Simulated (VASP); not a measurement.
# Hf4BS8 in VASP: single point with LDA

Aim: the single point of Hf4BS8 with LDA.

All numbers are computed with VASP 6.6.1; they aren't measurements. Logs are shortened: lines on timing, memory, paths and dates and some standing lists are left out, and cuts for length are marked.

## 1. The cell of the first run

The cell holds a slab with vacuum, 13 atoms: a = 7.300 Å, b = 7.300 Å, c = 15.900 Å, α = 90.00°, β = 90.00°, γ = 120.00°.

## 2. Single point, LDA, collinear spin

Contents of INCAR:

```
SYSTEM = Hf4BS8
PREC = Accurate
ENCUT = 420
EDIFF = 1E-6
ISMEAR = -1
SIGMA = 0.02
LREAL = .False.
LASPH = .True.
NELM = 200
ALGO = Normal
ISIF = 2
LWAVE = .False.
LCHARG = .True.
ISPIN = 2
MAGMOM = 0 0 0 0 0 0 0 0 0 0 0 0 1
LORBIT = 11
LMAXMIX = 4
GGA = CA
LELF = .True.
LVHAR = .True.
NBANDS = 62
GGA_COMPAT = .False.
NELMDL = -8
```

Contents of KPOINTS:

```
regular mesh
0
Gamma
  2 2 1
  0 0 0
```

Contents of POSCAR:

```
Hf4BS8
1.0
    7.3000000000      0.0000000000      0.0000000000
   -3.6500000000      6.3219850000      0.0000000000
    0.0000000000      0.0000000000     15.9000000000
Hf S B
4 8 1
Direct
   -0.0277251886     -0.0162448978      0.1636981132
   -0.1036410824      0.4431835887      0.1352515723
    0.5082818741     -0.0427239229      0.1245471698
    0.4928716791      0.5061543170      0.1572452830
    0.3072830950      0.0987031763      0.2410817610
    0.1315447345      0.3145689210      0.0613522013
    0.3109523601      0.6829184188      0.2683962264
    0.1158926552      0.8433743516      0.0670943396
    0.7871403746      0.1273492424      0.2515031447
    0.6447152455      0.3325537786      0.0392075472
    0.7646257530      0.6844843827      0.2806792453
    0.6773648961      0.8324284224      0.0368113208
    0.6049215371      0.8089389646      0.2596477987
```

Potentials or basis: VASP PAW LDA potentials, release 64 (Hf_pv, S, B).

On the command line:

```sh
$ cat potpaw_LDA.64/Hf_pv/POTCAR potpaw_LDA.64/S/POTCAR potpaw_LDA.64/B/POTCAR > POTCAR
$ mpirun -np 1 vasp_std > vasp.out
```

OUTCAR:

```text
SYSTEM = Hf4BS8
   PREC = Accurate
   ENCUT = 420
   EDIFF = 1E-6
   ISMEAR = -1
   LREAL = .False.
   LASPH = .True.
   NELM = 200
   ISIF = 2
   ISPIN = 2
   LORBIT = 11
   GGA = CA
   NELMDL = -8

 ion  position               nearest neighbor table
   1  0.972  0.984  0.164-   8 2.36   5 2.48   9 2.51   6 2.65  11 2.69  12 2.75  13 2.78   3 3.35
                             4 3.49   2 3.69   2 3.73   4 3.81
   2  0.896  0.443  0.135-  10 2.21   6 2.61   9 2.74   8 2.76   4 3.22   3 3.25  11 3.33   1 3.69
                             1 3.73
   3  0.508  0.957  0.125-  12 2.33  13 2.65   9 2.69   8 2.71  10 2.76   5 2.86   7 2.90   2 3.25
                             4 3.28   1 3.35
   4  0.493  0.506  0.157-  13 2.53  11 2.63   6 2.75  10 2.79  12 2.82   7 2.88   5 2.90   2 3.22
                             3 3.28   1 3.49   1 3.81
   5  0.307  0.099  0.241-   1 2.48   3 2.86   4 2.90
   6  0.132  0.315  0.061-   2 2.61   1 2.65   4 2.75
   7  0.311  0.683  0.268-  13 1.87   4 2.88   3 2.90
   8  0.116  0.843  0.067-   1 2.36   3 2.71   2 2.76
   9  0.787  0.127  0.252-  13 2.02   1 2.51   3 2.69   2 2.74
  10  0.645  0.333  0.039-   2 2.21   3 2.76   4 2.79
  11  0.765  0.684  0.281-  13 1.83   4 2.63   1 2.69   2 3.33
  12  0.677  0.832  0.037-   3 2.33   1 2.75   4 2.82
  13  0.605  0.809  0.260-  11 1.83   7 1.87   9 2.02   4 2.53   3 2.65   1 2.78

  LATTYP: Found a hexagonal cell.
 ALAT       =     7.3000000000
 C/A-ratio  =     2.1780821918

  Lattice vectors:

 A1 = (   7.3000000000,   0.0000000000,   0.0000000000)
 A2 = (  -3.6500000000,   6.3219850000,   0.0000000000)
 A3 = (   0.0000000000,   0.0000000000,  15.9000000000)

Analysis of symmetry for initial positions (statically):
=====================================================================
 Subroutine PRICEL returns:
 Original cell was already a primitive cell.

 Routine SETGRP: Setting up the symmetry group for a
 hexagonal supercell.

 Subroutine GETGRP returns: Found  1 space group operations
 (whereof  1 operations were pure point group operations)
 out of a pool of 24 trial point group operations.

The static configuration has the point symmetry C_1 .

Analysis of symmetry for dynamics (positions and initial velocities):
=====================================================================
 Subroutine PRICEL returns:
 Original cell was already a primitive cell.

 Routine SETGRP: Setting up the symmetry group for a
 hexagonal supercell.

 Subroutine GETGRP returns: Found  1 space group operations
 (whereof  1 operations were pure point group operations)
 out of a pool of 24 trial point group operations.

The dynamic configuration has the point symmetry C_1 .

Analysis of structural, dynamic, and magnetic symmetry:
=====================================================================
 Subroutine PRICEL returns:
 Original cell was already a primitive cell.

 Routine SETGRP: Setting up the symmetry group for a
 hexagonal supercell.

 Subroutine GETGRP returns: Found  1 space group operations
 (whereof  1 operations were pure point group operations)
 out of a pool of 24 trial point group operations.

The overall configuration has the point symmetry C_1 .

 Subroutine INISYM returns: Found  1 space group operations
 (whereof  1 operations are pure point group operations),
 and found     1 'primitive' translations

----------------------------------------------------------------------------------------

                                     Primitive cell

  volume of cell :     733.7928

  direct lattice vectors                    reciprocal lattice vectors
     7.300000000  0.000000000  0.000000000     0.136986301  0.079089084  0.000000000
    -3.650000000  6.321985000  0.000000000     0.000000000  0.158178167  0.000000000
     0.000000000  0.000000000 15.900000000     0.000000000  0.000000000  0.062893082

  length of vectors
     7.300000000  7.299999612 15.900000000     0.158178159  0.158178167  0.062893082

[... 80 lines left out ...]
   NELM   =    200;   NELMIN=  2; NELMDL= -8     # of ELM steps
   EDIFF  = 0.1E-05   stopping-criterion for ELM
   LREAL  =      F    real-space projection
   EDIFFG = 0.1E-04   stopping-criterion for IOM
   NSW    =      0    number of steps for IOM
   IBRION =     -1    ionic relax: 0-MD 1-quasi-New 2-CG
   NFREE  =      0    steps in history (QN), initial steepest desc. (CG)
   ISIF   =      2    stress and relaxation
   ISYM   =      2    0-nonsym 1-usesym 2-fastsym
   POTIM  = 0.5000    time-step for ionic-motion
   TEBEG  =    0.0;   TEEND  =   0.0 temperature during run
   PSTRESS=    0.0 pullay stress
   NELECT =      91.0000    total number of electrons
   NUPDOWN=      -1.0000    fix difference up-down
   EMIN   =  10.00;   EMAX   =-10.00  energy-range for DOS
   EFERMI =   0.00;   METHOD = LEGACY
   ISMEAR =    -1;   SIGMA  =   0.02  broadening in eV -4-tet -1-fermi 0-gaus
   EFERMI_NEDOS =   21; number of points for ismear=-14 and -15
   IALGO  =     38    algorithm
   IMIX   =      4    mixing-type and parameters
     AMIX     =   0.40;   BMIX     =  1.00
     AMIX_MAG =   1.60;   BMIX_MAG =  1.00
  volume/ion in A,a.u.               =      56.45       380.91
  Fermi-wavevector in a.u.,A,eV,Ry     =   0.816390  1.542753  9.068175  0.666492
  Thomas-Fermi vector in A             =   1.926649
   LORBIT       =     11    0 simple, 1 ext, 2 COOP (PROOUT), +10 PAW based schemes
   GGA     = CA    functional components
   LHFCALC =     F    Hartree Fock is set to
   AEXX    =    0.0000 exact exchange contribution
   IVDW    =     0    specifies the selected vdW correction
   LEPSILON=     F    determine dielectric tensor
   LRPA    =     F    only Hartree local field effects (RPA)
 spin polarized calculation
  energy-cutoff  :      420.00
  volume of cell :      733.79
 maximum number of plane-waves:     14366
 NGX is ok and might be reduce to    50
   NGX = 25   NGY = 25   NGZ = 53

 number of electron      90.9999999 magnetization      -0.0004170

 number of electron      90.9999999 magnetization       0.0001318

 Free energy of the ion-electron system (eV)
  ---------------------------------------------------
  ext. energy  EPLUGINS =         0.00000000
  ---------------------------------------------------
  free energy    TOTEN  =       -99.46844821 eV

  energy without entropy =      -99.46711946  energy(sigma->0) =      -99.46778383

 E-fermi :  -1.6587     XC(G=0):  -4.4689

 val. band max:       -1.7463607754   @ k =   0.5000  -0.0000   0.0000
 cond. band min:      -1.5709571620   @ k =   0.5000   0.5000   0.0000
 fundamental gap:      0.1754036135
 Fermi energy:        -1.6586669663

 spin component 1

 k-point     1 :       0.0000    0.0000    0.0000
  band No.  band energies     occupation
      1     -33.5096      1.00000
      2     -33.3750      1.00000
      3     -33.3372      1.00000
      4     -33.3099      1.00000
      5     -33.2703      1.00000
      6     -33.1564      1.00000
[... 229 lines left out ...]
     56       1.0329      0.00000
     57       1.2712      0.00000
 Fermi energy:        -1.6586669663

 spin component 2

 k-point     1 :       0.0000    0.0000    0.0000
  band No.  band energies     occupation
      1     -33.5096      1.00000
      2     -33.3750      1.00000
      3     -33.3372      1.00000
      4     -33.3099      1.00000
      5     -33.2703      1.00000
      6     -33.1564      1.00000
[... 229 lines left out ...]
     56       1.0329      0.00000
     57       1.2712      0.00000
 [bands above 57 left out]

------------------------ aborting loop because EDIFF is reached ----------------------------------------

  FORCE on cell =-STRESS in cart. coord.  units (eV):
  Direction    XX          YY          ZZ          XY          YZ          ZX
  --------------------------------------------------------------------------------------
  -------------------------------------------------------------------------------------
  Total      -13.3436149    -19.4139153    -14.7378902     -1.8893425      7.9934818      0.4667448
  in kB      -29.1347057    -42.3887165    -32.1789933     -4.1252267     17.4531221      1.0190996
  external PRESSURE =     -34.5674718 kB  Pullay stress =       0.0000000 kB

 VOLUME and BASIS-vectors are now :
 -----------------------------------------------------------------------------
  energy-cutoff  :      420.00
  volume of cell :      733.79
      direct lattice vectors                 reciprocal lattice vectors
     7.300000000  0.000000000  0.000000000     0.136986301  0.079089084  0.000000000
    -3.650000000  6.321985000  0.000000000     0.000000000  0.158178167  0.000000000
     0.000000000  0.000000000 15.900000000     0.000000000  0.000000000  0.062893082

 POSITION                                       TOTAL-FORCE (eV/Angst)
 -----------------------------------------------------------------------------------
      3.50690      6.21928      2.60280         0.805683      0.984771     -0.014496
      4.92580      2.80180      2.15050         3.237633      1.542170      1.038023
      0.21640      6.05189      1.98030        -2.656537      0.258793      1.994835
      1.75050      3.19990      2.50020        -1.128170     -0.568578     -0.171183
      1.88290      0.62400      3.83320        -0.570597      1.471416     -1.040204
     -0.18790      1.98870      0.97550        -0.450485      0.558657      1.790650
     -0.22270      4.31740      4.26750         1.754723      0.037710     -1.657875
     -2.23230      5.33180      1.06680         1.866124     -1.933451     -0.222486
      5.28130      0.80510      3.99890        -1.121241      0.138134     -0.769146
      3.49260      2.10240      0.62340        -1.429348     -1.229020     -0.217215
      3.08340      4.32730      4.46280         0.095234     -0.446577     -1.000390
      1.90640      5.26260      0.58530         0.212038     -1.215730      1.194832
      1.46330      5.11410      4.12840        -0.615057      0.401705     -0.925345
 -----------------------------------------------------------------------------------
    total drift:                               -0.000554      0.000471      0.000592

  FREE ENERGIE OF THE ION-ELECTRON SYSTEM (eV)
  ---------------------------------------------------
  free  energy   TOTEN  =       -99.4684482080 eV

  energy  without entropy=      -99.4671194600  energy(sigma->0) =      -99.46778383

 total charge

# of ion       s       p       d       tot
------------------------------------------
    1        0.319   6.519   1.558   8.397
    2        0.330   6.361   1.594   8.285
    3        0.298   6.407   1.545   8.249
    4        0.266   6.329   1.456   8.052
    5        1.347   2.335   0.000   3.682
    6        1.344   2.333   0.000   3.677
    7        1.350   2.314   0.000   3.664
    8        1.341   2.388   0.000   3.729
    9        1.339   2.374   0.000   3.714
   10        1.356   2.386   0.000   3.742
   11        1.348   2.363   0.000   3.710
   12        1.355   2.353   0.000   3.708
   13        0.638   1.168   0.000   1.807
--------------------------------------------------
tot         12.631  45.631   6.153  64.415

 magnetization (x)

# of ion       s       p       d       tot
------------------------------------------
    1        0.000  -0.000   0.000  -0.000
    2        0.000  -0.000   0.000   0.000
    3        0.000   0.000   0.000   0.000
    4        0.000  -0.000   0.000   0.000
    5       -0.000  -0.000   0.000  -0.000
    6       -0.000   0.000   0.000  -0.000
    7       -0.000  -0.000   0.000  -0.000
    8       -0.000  -0.000   0.000  -0.000
    9       -0.000  -0.000   0.000  -0.000
   10       -0.000  -0.000   0.000  -0.000
   11       -0.000  -0.000   0.000  -0.000
   12       -0.000  -0.000   0.000  -0.000
   13       -0.000  -0.000   0.000  -0.000
--------------------------------------------------
tot         -0.000  -0.000   0.000  -0.000
```

Run time: 16 min. Hardware: 1 thread of AMD EPYC 7R43 (Zen 3), shared host; peak memory 0.53 GiB.

What came out:

```
Free energy                                           : -99.4684 eV
Largest force                                         : 3.733 eV/Å
Net moment                                            : 0.00 μB per cell
Valence electrons inside the program's atomic spheres : Hf 8.40, 8.29, 8.25, 8.05; S 3.68, 3.66, 3.73, 3.71, 3.74 (each value once); B 1.81
```

Forces in eV/Å, atoms in the order of the input:
```
Hf   0.806  0.985 -0.014
Hf   3.238  1.542  1.038
Hf  -2.657  0.259  1.995
Hf  -1.128 -0.569 -0.171
S   -0.571  1.471 -1.040
S   -0.450  0.559  1.791
S    1.755  0.038 -1.658
S    1.866 -1.933 -0.222
S   -1.121  0.138 -0.769
S   -1.429 -1.229 -0.217
S    0.095 -0.447 -1.000
S    0.212 -1.216  1.195
B   -0.615  0.402 -0.925
```

Caveat: the k points lie up to 0.50 Å⁻¹ apart; the atoms stand as in a frame of molecular dynamics; there is no dipole correction, which matters where the two faces differ; spin-orbit coupling is left out, which moves the levels of the heavy elements.
